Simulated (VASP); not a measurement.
Set up this calculation in VASP 6.6.1, as the native input.

```
Task                   : single point
Functional             : PBE
Dispersion             : D3(BJ)
Potentials or basis    : VASP PAW PBE potentials, release 64 (F, H)
Cutoff                 : 520 eV
k mesh                 : 1 × 1 × 1
Occupations            : fermi-dirac, width 0.02 eV
Spin                   : no spin polarisation
Dipole correction      : no
Further INCAR settings : LREAL = Auto; ALGO = Normal; EDIFF = 1e-07; NBANDS = 56
```

The structure of HF lies in POSCAR:

```
HF
1.0
    6.4792240000      0.0000000000      0.0000000000
    0.0000000000      6.4792240000      0.0000000000
    0.0000000000      0.0000000000      6.4792240000
F H
10 10
Direct
    0.3198994201      0.5697441545      0.7846155651
    0.6973828965      0.4047861287      0.7294700723
    0.8259322413      0.6160768635      0.0112359134
    0.4412565455      0.1802067655      0.4348823254
    0.3790731730      0.2752644452      1.0764715034
    0.5265599708      0.8031980373      0.9930510197
    0.0564110764      0.1686313052      0.9089051405
    0.6735528823      0.9007405825      0.5040418420
    0.8250370723      0.1089173642      0.2069846636
    1.0318673965      0.9653162169      0.5990069181
    0.4269184087      0.4736060985      0.7694131273
    0.7715121440      0.4771559063      0.8354395526
    0.6903758845      0.6960092752      0.0445578051
    0.3957572697      0.2190077083      0.3005761184
    0.2612967232      0.2295953960      1.0149672245
    0.4239242230      0.7037108148      0.9494501193
    0.0485706313      0.0775092820      0.7792291176
    0.5978185042      1.0181311836      0.4492976319
    0.8883162552      0.1128221528      0.0763980378
    0.8807844890      0.9341550778      0.5635397078
```

The input as run:

INCAR

```
  PREC = Accurate
  ENCUT = 520
  EDIFF = 1E-7
  ISMEAR = -1
  SIGMA = 0.02
  LREAL = Auto
  LASPH = True
  NELM = 100
  ALGO = Normal
  ISIF = 2
  LWAVE = False
  LCHARG = False
  GGA = PE
  IVDW = 12
  NBANDS = 56
```

KPOINTS

```
regular mesh
0
Gamma
  1 1 1
```

Potentials or basis: VASP PAW PBE potentials, release 64 (F, H).

Launch:

```console
$ cat potpaw_PBE.64/F/POTCAR potpaw_PBE.64/H/POTCAR > POTCAR
$ mpirun -np 1 vasp_gam > vasp.out
```

Results of the run:

```yaml
Pressure: 1.7 GPa
Largest_force: 3.345 eV/Å
Band_gap_on_the_k_mesh: 6.87 eV
Dispersion_energy_per_atom: -0.024 eV
```

Caveat: the k points lie up to 0.97 Å⁻¹ apart.

Run time: 16 s on 1 thread of AMD EPYC 9R45 96-Core Processor (Zen 5) (shared host), peak memory 0.26 GiB.
